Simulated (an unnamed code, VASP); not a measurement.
## Two plane-wave programs on NaCl

```
Na Cl
1.0
     0.00000    2.85875    2.78311
     2.85875    0.00000    2.78311
     2.85875    2.85875    0.00000
Na Cl
1 1
Direct
  0.00000 0.00000 0.00000
  0.50000 0.50000 0.50000
```

Change from the starting cell: epitaxial_xy strain +2.0%.

Alike in both runs: task single point; functional PBE; k mesh 8 × 8 × 8; occupations fermi-dirac, width 0.02 eV; no spin polarisation.

|  | VASP | unnamed code |
| --- | --- | --- |
| version | VASP 6.6.1 | unnamed code |
| potentials or method | VASP PAW PBE potentials, release 64 (Na_pv, Cl) | plane waves, PAW |
| plane-wave cutoff (eV) | 520 | 420 |
| valence electrons in the cell | 14 | 16 |

```csv
,VASP,unnamed code,unnamed code less VASP
gap on the k mesh at the Fermi level (eV),5.05,5.05,0.000
pressure (GPa),0.4,0.4,+0.03
"traceless stress, the component that is largest in VASP (GPa)",0.73,0.73,-0.005
```

VASP's potentials hold 14 valence electrons a cell and the unnamed code's 16, so a difference there can come from the potentials and not from the codes.

Time and hardware:

|  | VASP | unnamed code |
| --- | --- | --- |
| wall time | not given | 1.3 s |
| run on | 1 core | 2 threads |
| processor | AMD EPYC 9R45 (Zen 5) | AMD EPYC 7R13 (Zen 3) |
| launch command | `mpirun -np 1 vasp_std > vasp.out` | `dft run input.yaml --threads 2 --pin off --max-ram 29491MiB --backend cpu --events-out ev --progress --plain --runs-dir out` |

Each time is that of a single run on a host shared with other jobs, which can slow it. A time includes anything else that the run computed. The unnamed code was a development build.
